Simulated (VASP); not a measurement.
Here is a VASP 6.6.1 calculation.

POSCAR

```
MoS2
1.0
    3.2488391220      0.0000000000      0.0000000000
   -1.6244195610      2.8135772124      0.0000000000
    0.0000000000      0.0000000000      6.3542790981
Mo S
1 2
Direct
    0.0000000000      0.0000000000      0.5000000000
    0.6666666667      0.3333333333      0.7446806800
    0.3333333333      0.6666666667      0.2553193200
```

File INCAR.step1:

```
ALGO = Normal
EDIFF = 1E-4
ENCUT = 520
GGA = PE
ISMEAR = -1
LASPH = T
LCHARG = F
LREAL = F
LWAVE = T
NBANDS = 20
NELM = 100
PREC = Accurate
SIGMA = 0.05
```

File INCAR.step2:

```
ALGO = Normal
EDIFF = 1E-6
ENCUT = 520
ISIF = 2
ISMEAR = -1
ISTART = 1
LASPH = T
LCHARG = F
LMIXTAU = T
LREAL = F
LWAVE = F
METAGGA = R2SCAN
NBANDS = 20
NELM = 100
PREC = Accurate
SIGMA = 0.05
```

File KPOINTS:

```
k-points
0
Gamma
  9 9 4
```

Potentials or basis: VASP PAW PBE potentials, release 64 (Mo_sv, S).

Run with:

```sh
$ cat potpaw_PBE.64/Mo_sv/POTCAR potpaw_PBE.64/S/POTCAR > POTCAR
$ cp INCAR.step1 INCAR
$ mpirun -np 1 vasp_std > vasp.out
$ cp INCAR.step2 INCAR
$ mpirun -np 1 vasp_std > vasp.out
```

What does it give for the largest force?

0.225 eV/Å.

What does it give for the pressure?

-2.6 GPa.

What does it give for the band gap on the k mesh?

Zero (bands 13 and 14 overlap by 1.20 eV).

Stress tensor (GPa, compression positive):
```
-2.69  0.00  0.00
 0.00 -2.69  0.00
 0.00  0.00 -2.39
```

Caveat: the PAW data sets were made with another functional, which shifts forces and pressure a little.

Time and hardware: the r2SCAN single point behind this (3 atoms in its input) took 86 s of wall time on one MPI rank of Intel Xeon 6975P-C (Granite Rapids). The host was shared with other jobs.
